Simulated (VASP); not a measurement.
# As in VASP: single point with PBE+D4

Aim: the single point of As with PBE+D4.

Everything below comes from runs of VASP 6.6.1. Logs are shortened: lines on timing, memory, paths and dates and some standing lists are left out, and cuts for length are marked.

**1. The cell of the first run**

The cell holds a slab with vacuum, 2 atoms: a = 3.595 Å, b = 3.595 Å, c = 22.480 Å, α = 90.00°, β = 90.00°, γ = 120.00°.

**2. Single point, PBE+D4**

The input, INCAR:

```
PREC = Accurate
ENCUT = 400
EDIFF = 1E-6
ISMEAR = 0
SIGMA = 0.04
LREAL = F
LASPH = T
NELM = 120
ALGO = Normal
ISIF = 2
LWAVE = F
LCHARG = F
LDIPOL = T
IDIPOL = 3
DIPOL = 0.5 0.5 0.628
GGA = PE
IVDW = 13
NBANDS = 12
GGA_COMPAT = F
NELMDL = -8
```

The input, KPOINTS:

```
Automatic mesh
0
Gamma
  12 12 1
```

The input, POSCAR:

```
As
1.0
    3.5953302845      0.0000000000      0.0000000000
   -1.7976651423      3.1136473614      0.0000000000
    0.0000000000      0.0000000000     22.4800000000
As
2
Direct
    0.3333333333      0.6666666667      0.5969585010
    0.0000000000      0.0000000000      0.6585980935
```

Potentials or basis: VASP PAW PBE potentials, release 64 (As).

Started as:

```console
$ cat potpaw_PBE.64/As/POTCAR > POTCAR
$ mpirun -np 1 vasp_std > vasp.out
```

OUTCAR:

```text
PREC = Accurate
   ENCUT = 400
   EDIFF = 1E-6
   ISMEAR = 0
   LREAL = F
   LASPH = T
   NELM = 120
   ISIF = 2
   GGA = PE
   IVDW = 13
   NELMDL = -8

 ion  position               nearest neighbor table
   1  0.333  0.667  0.597-   2 2.50   2 2.50   2 2.50
   2  0.000  0.000  0.659-   1 2.50   1 2.50   1 2.50

  LATTYP: Found a hexagonal cell.
 ALAT       =     3.5953302845
 C/A-ratio  =     6.2525549035

  Lattice vectors:

 A1 = (   3.5953302845,   0.0000000000,   0.0000000000)
 A2 = (  -1.7976651423,   3.1136473614,   0.0000000000)
 A3 = (   0.0000000000,   0.0000000000,  22.4800000000)

Analysis of symmetry for initial positions (statically):
=====================================================================
 Subroutine PRICEL returns:
 Original cell was already a primitive cell.

 Routine SETGRP: Setting up the symmetry group for a
 hexagonal supercell.

 Subroutine GETGRP returns: Found 12 space group operations
 (whereof  6 operations were pure point group operations)
 out of a pool of 24 trial point group operations.

The static configuration has the point symmetry C_3v.
 The point group associated with its full space group is D_3d.

Analysis of symmetry for dynamics (positions and initial velocities):
=====================================================================
 Subroutine PRICEL returns:
 Original cell was already a primitive cell.

 Routine SETGRP: Setting up the symmetry group for a
 hexagonal supercell.

 Subroutine GETGRP returns: Found 12 space group operations
 (whereof  6 operations were pure point group operations)
 out of a pool of 24 trial point group operations.

The dynamic configuration has the point symmetry C_3v.
 The point group associated with its full space group is D_3d.

 Subroutine INISYM returns: Found 12 space group operations
 (whereof  6 operations are pure point group operations),
 and found     1 'primitive' translations

----------------------------------------------------------------------------------------

                                     Primitive cell

  volume of cell :     251.6544

  direct lattice vectors                    reciprocal lattice vectors
     3.595330285  0.000000000  0.000000000     0.278138563  0.160583374  0.000000000
    -1.797665142  3.113647361  0.000000000     0.000000000  0.321166749  0.000000000
     0.000000000  0.000000000 22.480000000     0.000000000  0.000000000  0.044483986

  length of vectors
     3.595330285  3.595330285 22.480000000     0.321166749  0.321166749  0.044483986

  position of ions in fractional coordinates (direct lattice)
     0.333333333  0.666666667  0.596958501
     0.000000000  0.000000000  0.658598093

  ion indices of the primitive-cell ions
   primitive index   ion index
                 1           1
                 2           2

----------------------------------------------------------------------------------------

 KPOINTS: Automatic mesh

Automatic generation of k-mesh.
 Grid dimensions read from file:
 generate k-points for:   12   12    1

 Generating k-lattice:

  Cartesian coordinates                     Fractional coordinates (reciprocal lattice)
     0.023178214  0.013381948  0.000000000     0.083333333  0.000000000  0.000000000
     0.000000000  0.026763896  0.000000000     0.000000000  0.083333333  0.000000000
     0.000000000  0.000000000  0.044483986     0.000000000  0.000000000  1.000000000

  Length of vectors
     0.026763896  0.026763896  0.044483986

  Shift w.r.t. Gamma in fractional coordinates (k-lattice)
     0.000000000  0.000000000  0.000000000

 Subroutine IBZKPT returns following result:
 ===========================================

 Found     19 irreducible k-points:

 Following reciprocal coordinates:
            Coordinates               Weight
  0.000000  0.000000  0.000000      1.000000
  0.083333 -0.000000  0.000000      6.000000
  0.166667  0.000000  0.000000      6.000000
  0.250000  0.000000  0.000000      6.000000
  0.333333  0.000000  0.000000      6.000000
  0.416667 -0.000000  0.000000      6.000000
[... 11 lines left out ...]
  0.333333  0.250000  0.000000     12.000000
  0.333333  0.333333  0.000000      2.000000
   k-points           NKPTS =     19   k-points in BZ     NKDIM =     19   number of bands    NBANDS=     12
   number of dos      NEDOS =    301   number of ions     NIONS =      2
   total plane-waves  NPLWV =  86400
   dimension x,y,z NGX =    24 NGY =   24 NGZ =  150
   dimension x,y,z NGXF=    48 NGYF=   48 NGZF=  300
   ions per type =               2
   NGX,Y,Z   is equivalent  to a cutoff of  11.10, 11.10, 11.09 a.u.
   NGXF,Y,Z  is equivalent  to a cutoff of  22.19, 22.19, 22.19 a.u.
 SYSTEM =  unknown system
   PREC   = accura    normal or accurate (medium, high low for compatibility)
   ISTART =      0    job   : 0-new  1-cont  2-samecut
   ICHARG =      2    charge: 1-file 2-atom 10-const
   ISPIN  =      1    spin polarized calculation?
   LNONCOLLINEAR =      F non collinear calculations
   LSORBIT =      F    spin-orbit coupling
   LASPH  =      T    aspherical Exc in radial PAW
   ENCUT  =  400.0 eV  29.40 Ry    5.42 a.u.   5.86  5.86 36.66*2*pi/ulx,y,z
   NELM   =    120;   NELMIN=  2; NELMDL= -8     # of ELM steps
   EDIFF  = 0.1E-05   stopping-criterion for ELM
   LREAL  =      F    real-space projection
   EDIFFG = 0.1E-04   stopping-criterion for IOM
   NSW    =      0    number of steps for IOM
   IBRION =     -1    ionic relax: 0-MD 1-quasi-New 2-CG
   NFREE  =      0    steps in history (QN), initial steepest desc. (CG)
   ISIF   =      2    stress and relaxation
   ISYM   =      2    0-nonsym 1-usesym 2-fastsym
   POTIM  = 0.5000    time-step for ionic-motion
   TEBEG  =    0.0;   TEEND  =   0.0 temperature during run
   PSTRESS=    0.0 pullay stress
   NELECT =      10.0000    total number of electrons
   NUPDOWN=      -1.0000    fix difference up-down
   EMIN   =  10.00;   EMAX   =-10.00  energy-range for DOS
   EFERMI =   0.00;   METHOD = LEGACY
   ISMEAR =     0;   SIGMA  =   0.04  broadening in eV -4-tet -1-fermi 0-gaus
   EFERMI_NEDOS =   21; number of points for ismear=-14 and -15
   IALGO  =     38    algorithm
   IMIX   =      4    mixing-type and parameters
     AMIX     =   0.40;   BMIX     =  1.00
     AMIX_MAG =   1.60;   BMIX_MAG =  1.00
  volume/ion in A,a.u.               =     125.83       849.12
  Fermi-wavevector in a.u.,A,eV,Ry     =   0.558650  1.055696  4.246243  0.312090
  Thomas-Fermi vector in A             =   1.593764
   LORBIT       =      0    0 simple, 1 ext, 2 COOP (PROOUT), +10 PAW based schemes
   GGA     = PE    functional components
   LHFCALC =     F    Hartree Fock is set to
   AEXX    =    0.0000 exact exchange contribution
   IVDW    =    13    specifies the selected vdW correction
   LEPSILON=     F    determine dielectric tensor
   LRPA    =     F    only Hartree local field effects (RPA)
 non-spin polarized calculation
 Gauss-broadening in eV      SIGMA  =   0.04
  energy-cutoff  :      400.00
  volume of cell :      251.65
 maximum number of plane-waves:      4600
 NGX is ok and might be reduce to    24

 number of electron      10.0000000 magnetization

 dipolmoment           0.000000      0.000000     -0.000000 electrons x Angstroem

 number of electron       9.9999998 magnetization

 dipolmoment           0.000000      0.000000      0.000001 electrons x Angstroem

 Free energy of the ion-electron system (eV)
  ---------------------------------------------------
  ext. energy  EPLUGINS =         0.00000000
  ---------------------------------------------------
  free energy    TOTEN  =        -9.33146467 eV

  energy without entropy =       -9.33146467  energy(sigma->0) =       -9.33146467

 E-fermi :  -3.4773     XC(G=0):  -2.3344

 val. band max:       -3.7169575293   @ k =   0.0000   0.0000   0.0000
 cond. band min:      -2.0743603388   @ k =   0.3333   0.0000   0.0000
 fundamental gap:      1.6425971904
 Fermi energy:        -3.4772739983

 k-point     1 :       0.0000    0.0000    0.0000
  band No.  band energies     occupation
      1     -17.2419      2.00000
      2     -10.8427      2.00000
      3      -4.2303      2.00000
      4      -3.7170      2.00000
      5      -3.7170      2.00000
      6      -1.7361      0.00000
      7      -0.1786      0.00000
      8      -0.1786      0.00000
      9       1.1625      0.00000
     10       1.3984      0.00000
     11       1.9957      0.00000
     12       2.4282      0.00000

 k-point     2 :       0.0833   -0.0000    0.0000
  band No.  band energies     occupation
      1     -17.1489      2.00000
      2     -10.8295      2.00000
      3      -4.6153      2.00000
      4      -4.1851      2.00000
      5      -3.9253      2.00000
      6      -1.1118      0.00000
      7      -0.2847      0.00000
      8       0.0369      0.00000
      9       1.2940      0.00000
     10       1.5090      0.00000
     11       2.1024      0.00000
     12       2.5393      0.00000

 k-point     3 :       0.1667    0.0000    0.0000
  band No.  band energies     occupation
      1     -16.8728      2.00000
      2     -10.8392      2.00000
      3      -5.9428      2.00000
      4      -4.3872      2.00000
      5      -4.0878      2.00000
      6      -1.4280      0.00000
      7       0.4149      0.00000
      8       0.4625      0.00000
      9       1.6266      0.00000
     10       1.8492      0.00000
     11       2.4136      0.00000
     12       2.8556      0.00000
[... 211 lines left out ...]
 k-point    18 :       0.3333    0.2500    0.0000
  band No.  band energies     occupation
      1     -14.2974      2.00000
      2     -13.0623      2.00000
      3      -7.8790      2.00000
      4      -6.1553      2.00000
      5      -5.2349      2.00000
      6      -1.4226      0.00000
      7       0.4411      0.00000
      8       1.0205      0.00000
      9       4.0468      0.00000
     10       4.6785      0.00000
     11       4.8947      0.00000
     12       5.3634      0.00000

 k-point    19 :       0.3333    0.3333    0.0000
  band No.  band energies     occupation
      1     -13.6643      2.00000
      2     -13.6643      2.00000
      3      -8.1128      2.00000
      4      -5.6751      2.00000
      5      -5.6751      2.00000
      6      -1.6688      0.00000
      7       0.9246      0.00000
      8       0.9246      0.00000
      9       4.4007      0.00000
     10       5.2341      0.00000
     11       5.2341      0.00000
     12       6.0132      0.00000

------------------------ aborting loop because EDIFF is reached ----------------------------------------

 vacuum level on the upper side and lower side of the slab       (xc-potential included)        -0.008        -0.008

  DFT-D4 for vdW energy calculation

  Edisp (eV):   -0.48742

  FORCE on cell =-STRESS in cart. coord.  units (eV):
  Direction    XX          YY          ZZ          XY          YZ          ZX
  --------------------------------------------------------------------------------------
  -------------------------------------------------------------------------------------
  Total      -0.25990    -0.25990     0.20406     0.00000     0.00000    -0.00000
  in kB      -1.65469    -1.65469     1.29915     0.00000     0.00000    -0.00000
  external pressure =       -0.67 kB  Pullay stress =        0.00 kB

 VOLUME and BASIS-vectors are now :
 -----------------------------------------------------------------------------
  energy-cutoff  :      400.00
  volume of cell :      251.65
      direct lattice vectors                 reciprocal lattice vectors
     3.595330285  0.000000000  0.000000000     0.278138563  0.160583374  0.000000000
    -1.797665142  3.113647361  0.000000000     0.000000000  0.321166749  0.000000000
     0.000000000  0.000000000 22.480000000     0.000000000  0.000000000  0.044483986

 POSITION                                       TOTAL-FORCE (eV/Angst)
 -----------------------------------------------------------------------------------
     -0.00000      2.07576     13.41963         0.000000     -0.000000     -0.145876
      0.00000      0.00000     14.80529        -0.000000      0.000000      0.145876
 -----------------------------------------------------------------------------------
    total drift:                                0.000000     -0.000000      0.000007

  FREE ENERGIE OF THE ION-ELECTRON SYSTEM (eV)
  ---------------------------------------------------
  free  energy   TOTEN  =        -9.8188821514 eV

  energy  without entropy=       -9.8188821514  energy(sigma->0) =       -9.81888215

 vacuum level on the upper side and lower side of the slab         1.670         1.670
```

Run time: 67 s. Hardware: 1 thread of Intel Xeon (Emerald Rapids), shared host; peak memory 0.27 GiB.

What came out:

```yaml
Free_energy: -9.8189 eV
Largest_force: 0.146 eV/Å
Band_gap_on_the_k_mesh: 1.64 eV (least direct gap 1.98 eV)
Dispersion_energy_per_atom: -0.244 eV
```

Forces on the atoms (eV/Å):
```
As   0.000  0.000 -0.146
As   0.000  0.000  0.146
```
